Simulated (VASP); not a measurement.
Wanted: the native input for a VASP 6.6.1 run.

```
Task                   : single point
Functional             : PBEsol
Potentials or basis    : VASP PAW PBE potentials, release 64 (P)
Cutoff                 : 500 eV
k mesh                 : 12 × 12 × 12
Occupations            : gaussian, width 0.15 eV
Spin                   : no spin polarisation
Dipole correction      : no
Further INCAR settings : ALGO = Normal; EDIFF = 1e-06; NBANDS = 8
```

The structure of P lies in POSCAR:

```
P
1.0
    4.4010920031      0.0000000000      0.0000000000
    0.0000000000      4.4010920031      0.0000000000
    0.0000000000      0.0000000000      4.4436700000
P
1
Direct
    0.0000000000      0.0000000000      0.0000000000
```

This isn't the form of P at room conditions, which is orthorhombic.

This cell differs from its parent crystal: strain +0.030 along x and y, +0.015 along z.

The input as run:

INCAR

```
SYSTEM = P
  PREC = Accurate
  ENCUT = 500
  EDIFF = 1E-6
  ISMEAR = 0
  SIGMA = 0.15
  LREAL = .FALSE.
  LASPH = .TRUE.
  NELM = 120
  ALGO = Normal
  ISIF = 2
  LWAVE = .FALSE.
  LCHARG = .TRUE.
  GGA = PS
  LELF = .TRUE.
  LVHAR = .TRUE.
  NBANDS = 8
  GGA_COMPAT = .FALSE.
```

KPOINTS

```
Automatic mesh
0
G
  12 12 12
  0 0 0
```

Potentials or basis: VASP PAW PBE potentials, release 64 (P).

Run with:

```sh
$ cat potpaw_PBE.64/P/POTCAR > POTCAR
$ mpirun -np 1 vasp_std > vasp.out
```

Results of the run:

```yaml
Pressure: -3.2 GPa
Band_gap_on_the_k_mesh: zero (an odd number of electrons rules out a gap without spin polarisation)
```

Caveat: the cell differs from its parent crystal (strain +0.030 along x and y, +0.015 along z); the cell stands under tension; the nearest neighbours stand farther apart than a usual bond; the PAW data sets were made with another functional, which shifts forces and pressure a little; an odd number of electrons without spin polarisation forces a metal; a magnetic or distorted state may lie lower.

Run time: 40 s on 1 thread of Intel(R) Xeon(R) Processor (Emerald Rapids) (shared host), peak memory 0.24 GiB.
